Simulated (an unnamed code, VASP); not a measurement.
# One calculation of ZrS, two programs

```xyz
2
Lattice="0.0000 2.7563 2.6250 2.6250 0.0000 2.6250 2.6250 2.7563 0.0000" Properties=species:S:1:pos:R:3 pbc="T T T"
Zr    0.0000    0.0000    0.0000
S     2.6250    2.7563    2.6250
```

Change from the starting cell: strain +0.0500 x Voigt [0, 1, 0, 0, 0, 0], atoms carried along.

Alike in both runs: task single point; functional PBEsol; k mesh 16 × 16 × 16; occupations gaussian, width 0.15 eV; no spin polarisation.

```csv
,VASP,unnamed code
version,VASP 6.6.1,unnamed code
potentials or method,"VASP PAW PBE potentials, release 64 (Zr_sv, S)","scalar-relativistic, plane waves, PAW"
plane-wave cutoff (eV),520,420
valence electrons in the cell,18,18
```

The unnamed code gave:

| Property | Result |
| --- | --- |
| gap on the k mesh at the Fermi level (eV) | none |
| pressure (GPa) | -10.9 |
| traceless stress, the component that is largest in VASP (GPa) | -5.01 |

Q: Estimate VASP's values.

A: gap on the k mesh at the Fermi level (eV): none; pressure (GPa): -10.7; traceless stress, the component that is largest in VASP (GPa): -5.07.

VASP's potentials were made for PBE, not for PBEsol. A gap of «none» marks a metal or a gap that the smearing closes.

How long it took:

|  | VASP | unnamed code |
| --- | --- | --- |
| wall time | not given | 32 s |
| run on | 1 core | 1 thread |
| processor | Intel Xeon 6975P-C (Granite Rapids) | Intel Xeon at 2.5 GHz (Skylake/Cascade Lake) |
| launch command | `mpirun -np 1 vasp_std > vasp.out` | `dft run input.yaml --threads 1 --pin off --max-ram 2560MiB --backend cpu --events-out ev --progress --plain --runs-dir out` |

Each time is that of a single run on a shared host, so it is rough. A run may also have computed things that aren't shown. The unnamed code was a development build. These times show the scale of the cost.
